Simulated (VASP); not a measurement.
# Al5Ga3N8 (an interface model) in VASP: single point with PBEsol

Aim: the single point of Al5Ga3N8 (an interface model) with PBEsol.

Program: VASP 6.6.1. These are calculated values, not measurements. Logs are shortened: lines on timing, memory, paths and dates and some standing lists are left out, and cuts for length are marked.

## 1. The cell of the first run

The cell holds layers of an interface, 16 atoms: a = 3.183 Å, b = 3.183 Å, c = 20.251 Å, α = 90.00°, β = 90.00°, γ = 120.00°.

## 2. Single point, PBEsol

INCAR reads:

```
SYSTEM = Al5Ga3N8
  PREC = Accurate
  ENCUT = 520
  EDIFF = 1E-6
  ISMEAR = -1
  SIGMA = 0.05
  LREAL = .False.
  LASPH = .True.
  NELM = 120
  ALGO = Normal
  ISIF = 2
  LWAVE = .False.
  LCHARG = .False.
  GGA = PS
  NBANDS = 61
  GGA_COMPAT = .False.
```

KPOINTS reads:

```
Automatic mesh
0
Gamma
  6 6 1
  0 0 0
```

POSCAR reads:

```
Al5Ga3N8
1.0
    3.1827460000      0.0000000000      0.0000000000
   -1.5913730000      2.7563390000      0.0000000000
    0.0000000000      0.0000000000     20.2511300000
Ga Al N
3 5 8
Direct
    0.6666670000      0.3333330000      0.1279540000
    0.6666670000      0.3333330000      0.3840190000
    0.3333330000      0.6666670000      0.2559860000
    0.6666670000      0.3333330000      0.6340350000
    0.6666670000      0.3333330000      0.8803960000
    0.3333330000      0.6666670000      0.5108550000
    0.3333330000      0.6666670000      0.7572150000
    0.3333330000      0.6666670000      0.0035760000
    0.3333330000      0.6666670000      0.0963600000
    0.3333330000      0.6666670000      0.3524260000
    0.3333330000      0.6666670000      0.6036390000
    0.3333330000      0.6666670000      0.8499990000
    0.6666670000      0.3333330000      0.2243930000
    0.6666670000      0.3333330000      0.4804580000
    0.6666670000      0.3333330000      0.7268190000
    0.6666670000      0.3333330000      0.9731800000
```

Potentials or basis: VASP PAW PBE potentials, release 64 (Ga_d, Al, N).

The run is started by

```
$ cat potpaw_PBE.64/Ga_d/POTCAR potpaw_PBE.64/Al/POTCAR potpaw_PBE.64/N/POTCAR > POTCAR
$ mpirun -np 1 vasp_std > vasp.out
```

OUTCAR:

```text
SYSTEM = Al5Ga3N8
   PREC = Accurate
   ENCUT = 520
   EDIFF = 1E-6
   ISMEAR = -1
   LREAL = .False.
   LASPH = .True.
   NELM = 120
   ISIF = 2
   GGA = PS

 ion  position               nearest neighbor table
   1  0.667  0.333  0.128-   9 1.95   9 1.95   9 1.95  13 1.95   8 3.12   8 3.12   8 3.12
   2  0.667  0.333  0.384-  10 1.95  10 1.95  10 1.95  14 1.95
   3  0.333  0.667  0.256-  13 1.95  13 1.95  13 1.95  10 1.95
   4  0.667  0.333  0.634-  15 1.88  11 1.94  11 1.94  11 1.94   6 3.10   7 3.10   6 3.10   7 3.10
                             6 3.10   7 3.10
   5  0.667  0.333  0.880-  16 1.88  12 1.94  12 1.94  12 1.94   8 3.10   8 3.10   8 3.10   7 3.10
                             7 3.10   7 3.10
   6  0.333  0.667  0.511-  11 1.88  14 1.94  14 1.94  14 1.94   4 3.10   4 3.10   4 3.10
   7  0.333  0.667  0.757-  12 1.88  15 1.94  15 1.94  15 1.94   4 3.10   4 3.10   4 3.10   5 3.10
                             5 3.10   5 3.10
   8  0.333  0.667  0.004-   9 1.88  16 1.94  16 1.94  16 1.94   5 3.10   5 3.10   5 3.10   1 3.12
                             1 3.12   1 3.12
   9  0.333  0.667  0.096-   8 1.88   1 1.95   1 1.95   1 1.95
  10  0.333  0.667  0.352-   2 1.95   2 1.95   2 1.95   3 1.95
  11  0.333  0.667  0.604-   6 1.88   4 1.94   4 1.94   4 1.94
  12  0.333  0.667  0.850-   7 1.88   5 1.94   5 1.94   5 1.94
  13  0.667  0.333  0.224-   3 1.95   3 1.95   3 1.95   1 1.95
  14  0.667  0.333  0.480-   6 1.94   6 1.94   6 1.94   2 1.95
  15  0.667  0.333  0.727-   4 1.88   7 1.94   7 1.94   7 1.94
  16  0.667  0.333  0.973-   5 1.88   8 1.94   8 1.94   8 1.94

  LATTYP: Found a hexagonal cell.
 ALAT       =     3.1827460000
 C/A-ratio  =     6.3627854689

  Lattice vectors:

 A1 = (   3.1827460000,   0.0000000000,   0.0000000000)
 A2 = (  -1.5913730000,   2.7563390000,   0.0000000000)
 A3 = (   0.0000000000,   0.0000000000,  20.2511300000)

Analysis of symmetry for initial positions (statically):
=====================================================================
 Subroutine PRICEL returns:
 Original cell was already a primitive cell.

 Routine SETGRP: Setting up the symmetry group for a
 hexagonal supercell.

 Subroutine GETGRP returns: Found  6 space group operations
 (whereof  6 operations were pure point group operations)
 out of a pool of 24 trial point group operations.

The static configuration has the point symmetry C_3v.

Analysis of symmetry for dynamics (positions and initial velocities):
=====================================================================
 Subroutine PRICEL returns:
 Original cell was already a primitive cell.

 Routine SETGRP: Setting up the symmetry group for a
 hexagonal supercell.

 Subroutine GETGRP returns: Found  6 space group operations
 (whereof  6 operations were pure point group operations)
 out of a pool of 24 trial point group operations.

The dynamic configuration has the point symmetry C_3v.

 Subroutine INISYM returns: Found  6 space group operations
 (whereof  6 operations are pure point group operations),
 and found     1 'primitive' translations

----------------------------------------------------------------------------------------

                                     Primitive cell

  volume of cell :     177.6576

  direct lattice vectors                    reciprocal lattice vectors
     3.182746000  0.000000000  0.000000000     0.314194095  0.181400038  0.000000000
    -1.591373000  2.756339000  0.000000000     0.000000000  0.362800076  0.000000000
     0.000000000  0.000000000 20.251130000     0.000000000  0.000000000  0.049379961

  length of vectors
     3.182746000  3.182746095 20.251130000     0.362800087  0.362800076  0.049379961

  position of ions in fractional coordinates (direct lattice)
     0.666667000  0.333333000  0.127954000
     0.666667000  0.333333000  0.384019000
     0.333333000  0.666667000  0.255986000
     0.666667000  0.333333000  0.634035000
     0.666667000  0.333333000  0.880396000
     0.333333000  0.666667000  0.510855000
[... 8 lines left out ...]
     0.666667000  0.333333000  0.726819000
     0.666667000  0.333333000  0.973180000

  ion indices of the primitive-cell ions
   primitive index   ion index
                 1           1
                 2           2
                 3           3
                 4           4
                 5           5
                 6           6
[... 8 lines left out ...]
                15          15
                16          16

----------------------------------------------------------------------------------------

 KPOINTS: Automatic mesh

Automatic generation of k-mesh.
 Grid dimensions read from file:
 generate k-points for:    6    6    1

 Generating k-lattice:

  Cartesian coordinates                     Fractional coordinates (reciprocal lattice)
     0.052365683  0.030233340  0.000000000     0.166666667  0.000000000  0.000000000
     0.000000000  0.060466679  0.000000000     0.000000000  0.166666667  0.000000000
     0.000000000  0.000000000  0.049379961     0.000000000  0.000000000  1.000000000

  Length of vectors
     0.060466681  0.060466679  0.049379961

  Shift w.r.t. Gamma in fractional coordinates (k-lattice)
     0.000000000  0.000000000  0.000000000

 Subroutine IBZKPT returns following result:
 ===========================================

 Found      7 irreducible k-points:

 Following reciprocal coordinates:
            Coordinates               Weight
  0.000000  0.000000  0.000000      1.000000
  0.166667  0.000000  0.000000      6.000000
  0.333333  0.000000  0.000000      6.000000
  0.500000  0.000000  0.000000      3.000000
  0.166667  0.166667  0.000000      6.000000
  0.333333  0.166667  0.000000     12.000000
  0.333333  0.333333  0.000000      2.000000
   k-points           NKPTS =      7   k-points in BZ     NKDIM =      7   number of bands    NBANDS=     61
   number of dos      NEDOS =    301   number of ions     NIONS =     16
   total plane-waves  NPLWV =  92160
   dimension x,y,z NGX =    24 NGY =   24 NGZ =  160
   dimension x,y,z NGXF=    48 NGYF=   48 NGZF=  320
   ions per type =               3   5   8
   NGX,Y,Z   is equivalent  to a cutoff of  12.54, 12.54, 13.13 a.u.
   NGXF,Y,Z  is equivalent  to a cutoff of  25.07, 25.07, 26.27 a.u.
 SYSTEM =  Al5Ga3N8
   PREC   = accura    normal or accurate (medium, high low for compatibility)
   ISTART =      0    job   : 0-new  1-cont  2-samecut
   ICHARG =      2    charge: 1-file 2-atom 10-const
   ISPIN  =      1    spin polarized calculation?
   LNONCOLLINEAR =      F non collinear calculations
   LSORBIT =      F    spin-orbit coupling
   LASPH  =      T    aspherical Exc in radial PAW
   ENCUT  =  520.0 eV  38.22 Ry    6.18 a.u.   5.92  5.92 37.65*2*pi/ulx,y,z
   NELM   =    120;   NELMIN=  2; NELMDL= -5     # of ELM steps
   EDIFF  = 0.1E-05   stopping-criterion for ELM
   LREAL  =      F    real-space projection
   EDIFFG = 0.1E-04   stopping-criterion for IOM
   NSW    =      0    number of steps for IOM
   IBRION =     -1    ionic relax: 0-MD 1-quasi-New 2-CG
   NFREE  =      0    steps in history (QN), initial steepest desc. (CG)
   ISIF   =      2    stress and relaxation
   ISYM   =      2    0-nonsym 1-usesym 2-fastsym
   POTIM  = 0.5000    time-step for ionic-motion
   TEBEG  =    0.0;   TEEND  =   0.0 temperature during run
   PSTRESS=    0.0 pullay stress
   NELECT =      94.0000    total number of electrons
   NUPDOWN=      -1.0000    fix difference up-down
   EMIN   =  10.00;   EMAX   =-10.00  energy-range for DOS
   EFERMI =   0.00;   METHOD = LEGACY
   ISMEAR =    -1;   SIGMA  =   0.05  broadening in eV -4-tet -1-fermi 0-gaus
   EFERMI_NEDOS =   21; number of points for ismear=-14 and -15
   IALGO  =     38    algorithm
   IMIX   =      4    mixing-type and parameters
     AMIX     =   0.40;   BMIX     =  1.00
     AMIX_MAG =   1.60;   BMIX_MAG =  1.00
  volume/ion in A,a.u.               =      11.10        74.93
  Fermi-wavevector in a.u.,A,eV,Ry     =   1.324106  2.502198 23.854513  1.753257
  Thomas-Fermi vector in A             =   2.453665
   LORBIT       =      0    0 simple, 1 ext, 2 COOP (PROOUT), +10 PAW based schemes
   GGA     = PS    functional components
   LHFCALC =     F    Hartree Fock is set to
   AEXX    =    0.0000 exact exchange contribution
   IVDW    =     0    specifies the selected vdW correction
   LEPSILON=     F    determine dielectric tensor
   LRPA    =     F    only Hartree local field effects (RPA)
 non-spin polarized calculation
  energy-cutoff  :      520.00
  volume of cell :      177.66
 maximum number of plane-waves:      4813
 NGX is ok and might be reduce to    24

 number of electron      94.0000036 magnetization

 Free energy of the ion-electron system (eV)
  ---------------------------------------------------
  ext. energy  EPLUGINS =         0.00000000
  ---------------------------------------------------
  free energy    TOTEN  =      -117.43093375 eV

  energy without entropy =     -117.43093375  energy(sigma->0) =     -117.43093375

 E-fermi :   6.8392     XC(G=0): -11.2963

 val. band max:        5.7082272827   @ k =   0.0000   0.0000   0.0000
 cond. band min:       8.3128958406   @ k =   0.0000   0.0000   0.0000
 fundamental gap:      2.6046685579
 Fermi energy:         6.8391956545

 k-point     1 :       0.0000    0.0000    0.0000
  band No.  band energies     occupation
      1     -10.0358      2.00000
      2      -9.7205      2.00000
      3      -9.5589      2.00000
      4      -9.3024      2.00000
      5      -9.1543      2.00000
      6      -8.7563      2.00000
[... 51 lines left out ...]
     58      14.9237      0.00000
     59      15.1239      0.00000

 k-point     2 :       0.1667    0.0000    0.0000
  band No.  band energies     occupation
      1      -9.7765      2.00000
      2      -9.4915      2.00000
      3      -9.2815      2.00000
      4      -9.1538      2.00000
      5      -8.9134      2.00000
      6      -8.5401      2.00000
[... 299 lines left out ...]
     58      13.5003      0.00000
     59      13.9106      0.00000

 k-point     7 :       0.3333    0.3333    0.0000
  band No.  band energies     occupation
      1      -9.0408      2.00000
      2      -9.0198      2.00000
      3      -8.9393      2.00000
      4      -8.0216      2.00000
      5      -7.5244      2.00000
      6      -7.4296      2.00000
[... 51 lines left out ...]
     58      13.4310      0.00000
     59      13.4967      0.00000
 [bands above 59 left out]

------------------------ aborting loop because EDIFF is reached ----------------------------------------

  FORCE on cell =-STRESS in cart. coord.  units (eV):
  Direction    XX          YY          ZZ          XY          YZ          ZX
  --------------------------------------------------------------------------------------
  -------------------------------------------------------------------------------------
  Total       -8.1699099     -8.1699105     -0.2651163      0.0000000      0.0000000     -0.0000000
  in kB      -73.6790430    -73.6790489     -2.3909098      0.0000000      0.0000000     -0.0000000
  external PRESSURE =     -49.9163339 kB  Pullay stress =       0.0000000 kB

 VOLUME and BASIS-vectors are now :
 -----------------------------------------------------------------------------
  energy-cutoff  :      520.00
  volume of cell :      177.66
      direct lattice vectors                 reciprocal lattice vectors
     3.182746000  0.000000000  0.000000000     0.314194095  0.181400038  0.000000000
    -1.591373000  2.756339000  0.000000000     0.000000000  0.362800076  0.000000000
     0.000000000  0.000000000 20.251130000     0.000000000  0.000000000  0.049379961

 POSITION                                       TOTAL-FORCE (eV/Angst)
 -----------------------------------------------------------------------------------
      1.59137      0.91878      2.59121         0.000000     -0.000000      0.170071
      1.59137      0.91878      7.77682         0.000000      0.000000      0.061112
     -0.00000      1.83756      5.18401        -0.000000      0.000000      0.016741
      1.59137      0.91878     12.83993        -0.000000     -0.000000     -0.549929
      1.59137      0.91878     17.82901        -0.000000     -0.000000     -0.551799
     -0.00000      1.83756     10.34539         0.000000     -0.000000     -0.687189
[... 8 lines left out ...]
      1.59137      0.91878     14.71891        -0.000000     -0.000000      0.552208
      1.59137      0.91878     19.70799         0.000000     -0.000000      0.554975
 -----------------------------------------------------------------------------------
    total drift:                               -0.000798      0.000456      0.002914

  FREE ENERGIE OF THE ION-ELECTRON SYSTEM (eV)
  ---------------------------------------------------
  free  energy   TOTEN  =      -117.4309337463 eV

  energy  without entropy=     -117.4309337462  energy(sigma->0) =     -117.43093375
```

Wall time 1.8 min (1 thread of Intel Xeon (Emerald Rapids), shared host); peak memory 0.31 GiB.

What came out:

```yaml
Free_energy: -117.4309 eV
Pressure: -5.0 GPa
Largest_force: 0.687 eV/Å
Band_gap_on_the_k_mesh: 2.60 eV
```

Forces on the atoms (eV/Å):
```
Ga   0.000  0.000  0.170
Ga   0.000  0.000  0.061
Ga   0.000  0.000  0.017
Al   0.000  0.000 -0.550
Al   0.000  0.000 -0.552
Al   0.000  0.000 -0.687
Al   0.000  0.000 -0.552
Al   0.000  0.000 -0.646
N    0.000  0.000  0.058
N    0.000  0.000 -0.039
N    0.000  0.000  0.563
N    0.000  0.000  0.551
N    0.000  0.000 -0.022
N    0.000  0.000  0.523
N    0.000  0.000  0.552
N    0.000  0.000  0.555
```

Levels at points of the mesh, in eV from the valence-band top:
```tsv
k point	band 43	band 44	band 45	band 46	band 47	band 48	band 49	band 50	band 51	band 52
(0.00, 0.00, 0.00)	-0.36	-0.36	-0.22	0.00	0.00	2.60	3.73	3.87	4.41	4.86
(0.50, 0.00, 0.00)	-1.65	-1.54	-1.32	-1.30	-0.96	4.21	4.35	4.53	4.57	4.93
```

Caveat: the PAW data sets were made with another functional, which shifts forces and pressure a little.
